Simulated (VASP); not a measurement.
# LuSc (Fd-3m) in VASP: single point with PBE

Aim: the single point of LuSc with PBE.

Everything below comes from runs of VASP 6.6.1. Logs are shortened: lines on timing, memory, paths and dates and some standing lists are left out, and cuts for length are marked.

## (1) The cell of the first run

It takes space group Fd-3m (No. 227, cubic). The conventional cell has a = 7.542 Å, b = 7.542 Å, c = 7.542 Å, α = 90.00°, β = 90.00°, γ = 90.00°. Lu (site symmetry -43m) has 4 Lu at 3.27 Å and 10 Sc at 3.27 to 3.77 Å within 4.3 Å. Within 4.3 Å of Sc (site symmetry -43m) lie 4 Sc at 3.27 Å and 10 Lu at 3.27 to 3.77 Å.

The cell was generated, and may not be a known phase.

## (2) Single point, PBE

Contents of INCAR:

```
SYSTEM = LuSc
PREC = Accurate
ENCUT = 600
EDIFF = 1E-6
ISMEAR = 0
SIGMA = 0.1
LREAL = .FALSE.
LASPH = .TRUE.
NELM = 120
ALGO = Normal
ISIF = 2
LWAVE = .FALSE.
LCHARG = .FALSE.
GGA = PE
NBANDS = 44
GGA_COMPAT = .FALSE.
```

Contents of KPOINTS:

```
regular mesh
0
G
  4 4 4
  0 0 0
```

Contents of POSCAR:

```
LuSc
1.0
    0.0000000000      3.7708300708      3.7708300708
    3.7708300708      0.0000000000      3.7708300708
    3.7708300708      3.7708300708      0.0000000000
Lu Sc
2 2
Direct
    0.2500000000      0.2500000000      0.2500000000
    0.0000000000      0.0000000000      0.0000000000
    0.7500000000      0.7500000000      0.7500000000
    0.5000000000      0.5000000000      0.5000000000
```

Potentials or basis: VASP PAW PBE potentials, release 64 (Lu, Sc_sv).

On the command line:

```sh
cat potpaw_PBE.64/Lu/POTCAR potpaw_PBE.64/Sc_sv/POTCAR > POTCAR
mpirun -np 1 vasp_std > vasp.out
```

OUTCAR:

```text
SYSTEM = LuSc
   PREC = Accurate
   ENCUT = 600
   EDIFF = 1E-6
   ISMEAR = 0
   LREAL = .FALSE.
   LASPH = .TRUE.
   NELM = 120
   ISIF = 2
   GGA = PE

 ion  position               nearest neighbor table
   1  0.250  0.250  0.250-   2 3.27   2 3.27   2 3.27   4 3.27   4 3.27   4 3.27   4 3.27   2 3.27

   2  0.000  0.000  0.000-   3 3.27   3 3.27   3 3.27   1 3.27   1 3.27   1 3.27   3 3.27   1 3.27

   3  0.750  0.750  0.750-   4 3.27   4 3.27   4 3.27   2 3.27   2 3.27   2 3.27   4 3.27   2 3.27

   4  0.500  0.500  0.500-   1 3.27   1 3.27   1 3.27   3 3.27   3 3.27   3 3.27   3 3.27   1 3.27

  LATTYP: Found a face centered cubic cell.
 ALAT       =     7.5416601416

  Lattice vectors:

 A1 = (   0.0000000000,   3.7708300708,   3.7708300708)
 A2 = (   3.7708300708,   0.0000000000,   3.7708300708)
 A3 = (   3.7708300708,   3.7708300708,   0.0000000000)

Analysis of symmetry for initial positions (statically):
=====================================================================
 Subroutine PRICEL returns:
 Original cell was already a primitive cell.

 Routine SETGRP: Setting up the symmetry group for a
 face centered cubic supercell.

 Subroutine GETGRP returns: Found 48 space group operations
 (whereof 24 operations were pure point group operations)
 out of a pool of 48 trial point group operations.

The static configuration has the point symmetry T_d .
 The point group associated with its full space group is O_h .

Analysis of symmetry for dynamics (positions and initial velocities):
=====================================================================
 Subroutine PRICEL returns:
 Original cell was already a primitive cell.

 Routine SETGRP: Setting up the symmetry group for a
 face centered cubic supercell.

 Subroutine GETGRP returns: Found 48 space group operations
 (whereof 24 operations were pure point group operations)
 out of a pool of 48 trial point group operations.

The dynamic configuration has the point symmetry T_d .
 The point group associated with its full space group is O_h .

 Subroutine INISYM returns: Found 48 space group operations
 (whereof 24 operations are pure point group operations),
 and found     1 'primitive' translations

----------------------------------------------------------------------------------------

                                     Primitive cell

  volume of cell :     107.2361

  direct lattice vectors                    reciprocal lattice vectors
     0.000000000  3.770830071  3.770830071    -0.132596800  0.132596800  0.132596800
     3.770830071  0.000000000  3.770830071     0.132596800 -0.132596800  0.132596800
     3.770830071  3.770830071  0.000000000     0.132596800  0.132596800 -0.132596800

  length of vectors
     5.332759028  5.332759028  5.332759028     0.229664394  0.229664394  0.229664394

  position of ions in fractional coordinates (direct lattice)
     0.250000000  0.250000000  0.250000000
     0.000000000  0.000000000  0.000000000
     0.750000000  0.750000000  0.750000000
     0.500000000  0.500000000  0.500000000

  ion indices of the primitive-cell ions
   primitive index   ion index
                 1           1
                 2           2
                 3           3
                 4           4

----------------------------------------------------------------------------------------

 KPOINTS: regular mesh

Automatic generation of k-mesh.
 Grid dimensions read from file:
 generate k-points for:    4    4    4

 Generating k-lattice:

  Cartesian coordinates                     Fractional coordinates (reciprocal lattice)
    -0.033149200  0.033149200  0.033149200     0.250000000  0.000000000  0.000000000
     0.033149200 -0.033149200  0.033149200     0.000000000  0.250000000  0.000000000
     0.033149200  0.033149200 -0.033149200     0.000000000  0.000000000  0.250000000

  Length of vectors
     0.057416099  0.057416099  0.057416099

  Shift w.r.t. Gamma in fractional coordinates (k-lattice)
     0.000000000  0.000000000  0.000000000

 Subroutine IBZKPT returns following result:
 ===========================================

 Found      8 irreducible k-points:

 Following reciprocal coordinates:
            Coordinates               Weight
  0.000000  0.000000  0.000000      1.000000
  0.250000  0.000000  0.000000      8.000000
  0.500000  0.000000  0.000000      4.000000
  0.250000  0.250000  0.000000      6.000000
  0.500000  0.250000  0.000000     24.000000
 -0.250000  0.250000  0.000000     12.000000
  0.500000  0.500000  0.000000      3.000000
 -0.250000  0.500000  0.250000      6.000000
   k-points           NKPTS =      8   k-points in BZ     NKDIM =      8   number of bands    NBANDS=     44
   number of dos      NEDOS =    301   number of ions     NIONS =      4
   total plane-waves  NPLWV = 110592
   dimension x,y,z NGX =    48 NGY =   48 NGZ =   48
   dimension x,y,z NGXF=    96 NGYF=   96 NGZF=   96
   ions per type =               2   2
   NGX,Y,Z   is equivalent  to a cutoff of  14.96, 14.96, 14.96 a.u.
   NGXF,Y,Z  is equivalent  to a cutoff of  29.93, 29.93, 29.93 a.u.
 SYSTEM =  LuSc
   PREC   = accura    normal or accurate (medium, high low for compatibility)
   ISTART =      0    job   : 0-new  1-cont  2-samecut
   ICHARG =      2    charge: 1-file 2-atom 10-const
   ISPIN  =      1    spin polarized calculation?
   LNONCOLLINEAR =      F non collinear calculations
   LSORBIT =      F    spin-orbit coupling
   LASPH  =      T    aspherical Exc in radial PAW
   ENCUT  =  600.0 eV  44.10 Ry    6.64 a.u.  10.65 10.65 10.65*2*pi/ulx,y,z
   NELM   =    120;   NELMIN=  2; NELMDL= -5     # of ELM steps
   EDIFF  = 0.1E-05   stopping-criterion for ELM
   LREAL  =      F    real-space projection
   EDIFFG = 0.1E-04   stopping-criterion for IOM
   NSW    =      0    number of steps for IOM
   IBRION =     -1    ionic relax: 0-MD 1-quasi-New 2-CG
   NFREE  =      0    steps in history (QN), initial steepest desc. (CG)
   ISIF   =      2    stress and relaxation
   ISYM   =      2    0-nonsym 1-usesym 2-fastsym
   POTIM  = 0.5000    time-step for ionic-motion
   TEBEG  =    0.0;   TEEND  =   0.0 temperature during run
   PSTRESS=    0.0 pullay stress
   NELECT =      72.0000    total number of electrons
   NUPDOWN=      -1.0000    fix difference up-down
   EMIN   =  10.00;   EMAX   =-10.00  energy-range for DOS
   EFERMI =   0.00;   METHOD = LEGACY
   ISMEAR =     0;   SIGMA  =   0.10  broadening in eV -4-tet -1-fermi 0-gaus
   EFERMI_NEDOS =   21; number of points for ismear=-14 and -15
   IALGO  =     38    algorithm
   IMIX   =      4    mixing-type and parameters
     AMIX     =   0.40;   BMIX     =  1.00
     AMIX_MAG =   1.60;   BMIX_MAG =  1.00
  volume/ion in A,a.u.               =      26.81       180.92
  Fermi-wavevector in a.u.,A,eV,Ry     =   1.433525  2.708970 27.959902  2.054995
  Thomas-Fermi vector in A             =   2.553034
   LORBIT       =      0    0 simple, 1 ext, 2 COOP (PROOUT), +10 PAW based schemes
   GGA     = PE    functional components
   LHFCALC =     F    Hartree Fock is set to
   AEXX    =    0.0000 exact exchange contribution
   IVDW    =     0    specifies the selected vdW correction
   LEPSILON=     F    determine dielectric tensor
   LRPA    =     F    only Hartree local field effects (RPA)
 non-spin polarized calculation
 Gauss-broadening in eV      SIGMA  =   0.10
  energy-cutoff  :      600.00
  volume of cell :      107.24
 maximum number of plane-waves:      3600
 NGX is ok and might be reduce to    48

 number of electron      71.9999991 magnetization

 Free energy of the ion-electron system (eV)
  ---------------------------------------------------
  ext. energy  EPLUGINS =         0.00000000
  ---------------------------------------------------
  free energy    TOTEN  =       -21.01558577 eV

  energy without entropy =      -20.96020701  energy(sigma->0) =      -20.98789639

 E-fermi :   3.0182     XC(G=0): -10.3160

 val. band max:        3.0167561354   @ k =   0.5000   0.0000   0.0000
 cond. band min:       3.0434914941   @ k =   0.2500   0.2500   0.0000
 fundamental gap:      0.0267353587
 Fermi energy:         3.0181744185

 k-point     1 :       0.0000    0.0000    0.0000
  band No.  band energies     occupation
      1     -53.1967      2.00000
      2     -53.1554      2.00000
      3     -46.6449      2.00000
      4     -46.6063      2.00000
      5     -25.3105      2.00000
      6     -25.3105      2.00000
[... 36 lines left out ...]
     43       5.7782      0.00000
     44       5.7782      0.00000

 k-point     2 :       0.2500    0.0000    0.0000
  band No.  band energies     occupation
      1     -53.1923      2.00000
      2     -53.1597      2.00000
      3     -46.6410      2.00000
      4     -46.6104      2.00000
      5     -25.3184      2.00000
      6     -25.3184      2.00000
[... 36 lines left out ...]
     43       5.3496      0.00000
     44       5.7420      0.00000

 k-point     3 :       0.5000    0.0000    0.0000
  band No.  band energies     occupation
      1     -53.1863      2.00000
      2     -53.1657      2.00000
      3     -46.6354      2.00000
      4     -46.6161      2.00000
      5     -25.3254      2.00000
      6     -25.3254      2.00000
[... 36 lines left out ...]
     43       5.8365      0.00000
     44       5.8366      0.00000

 k-point     4 :       0.2500    0.2500    0.0000
  band No.  band energies     occupation
      1     -53.1906      2.00000
      2     -53.1614      2.00000
      3     -46.6394      2.00000
      4     -46.6120      2.00000
      5     -25.3289      2.00000
      6     -25.3289      2.00000
[... 36 lines left out ...]
     43       5.2056      0.00000
     44       5.9234      0.00000

 k-point     5 :       0.5000    0.2500    0.0000
  band No.  band energies     occupation
      1     -53.1833      2.00000
      2     -53.1687      2.00000
      3     -46.6326      2.00000
      4     -46.6189      2.00000
      5     -25.3362      2.00000
      6     -25.3356      2.00000
[... 36 lines left out ...]
     43       5.3612      0.00000
     44       5.5947      0.00000

 k-point     6 :      -0.2500    0.2500    0.0000
  band No.  band energies     occupation
      1     -53.1863      2.00000
      2     -53.1657      2.00000
      3     -46.6354      2.00000
      4     -46.6161      2.00000
      5     -25.3324      2.00000
      6     -25.3267      2.00000
[... 36 lines left out ...]
     43       4.9750      0.00000
     44       5.6741      0.00000

 k-point     7 :       0.5000    0.5000    0.0000
  band No.  band energies     occupation
      1     -53.1760      2.00000
      2     -53.1760      2.00000
      3     -46.6258      2.00000
      4     -46.6258      2.00000
      5     -25.3460      2.00000
      6     -25.3460      2.00000
[... 36 lines left out ...]
     43       4.9590      0.00000
     44       4.9590      0.00000

 k-point     8 :      -0.2500    0.5000    0.2500
  band No.  band energies     occupation
      1     -53.1760      2.00000
      2     -53.1760      2.00000
      3     -46.6258      2.00000
      4     -46.6258      2.00000
      5     -25.3388      2.00000
      6     -25.3388      2.00000
[... 36 lines left out ...]
     43       5.4128      0.00000
     44       5.4146      0.00000

------------------------ aborting loop because EDIFF is reached ----------------------------------------

  FORCE on cell =-STRESS in cart. coord.  units (eV):
  Direction    XX          YY          ZZ          XY          YZ          ZX
  --------------------------------------------------------------------------------------
  -------------------------------------------------------------------------------------
  Total        0.1508432      0.1508432      0.1508432     -0.0000000     -0.0000000      0.0000000
  in kB        2.2536966      2.2536966      2.2536966     -0.0000000     -0.0000000      0.0000000
  external PRESSURE =       2.2536966 kB  Pullay stress =       0.0000000 kB

 VOLUME and BASIS-vectors are now :
 -----------------------------------------------------------------------------
  energy-cutoff  :      600.00
  volume of cell :      107.24
      direct lattice vectors                 reciprocal lattice vectors
     0.000000000  3.770830071  3.770830071    -0.132596800  0.132596800  0.132596800
     3.770830071  0.000000000  3.770830071     0.132596800 -0.132596800  0.132596800
     3.770830071  3.770830071  0.000000000     0.132596800  0.132596800 -0.132596800

 POSITION                                       TOTAL-FORCE (eV/Angst)
 -----------------------------------------------------------------------------------
      1.88542      1.88542      1.88542        -0.000000     -0.000000     -0.000000
      0.00000      0.00000      0.00000         0.000000      0.000000      0.000000
      5.65625      5.65625      5.65625         0.000000      0.000000      0.000000
      3.77083      3.77083      3.77083         0.000000      0.000000      0.000000
 -----------------------------------------------------------------------------------
    total drift:                               -0.000000      0.000000     -0.000000

  FREE ENERGIE OF THE ION-ELECTRON SYSTEM (eV)
  ---------------------------------------------------
  free  energy   TOTEN  =       -21.0155857702 eV

  energy  without entropy=      -20.9602070084  energy(sigma->0) =      -20.98789639
```

It took 94 s on 1 thread of Intel Xeon 8481C, shared host; peak memory 0.34 GiB.

What came out:

```
Free energy            : -21.0156 eV
Pressure               : 0.2 GPa
Band gap on the k mesh : zero (bands 36 and 37 overlap by 0.53 eV)
```

Caveat: the k points lie up to 0.36 Å⁻¹ apart, too coarse for converged energies and pressures of a metal; spin-orbit coupling is left out, which moves the levels of the heavy elements.

The gap in the log of VASP goes by the Fermi energy; the results here count the filled bands.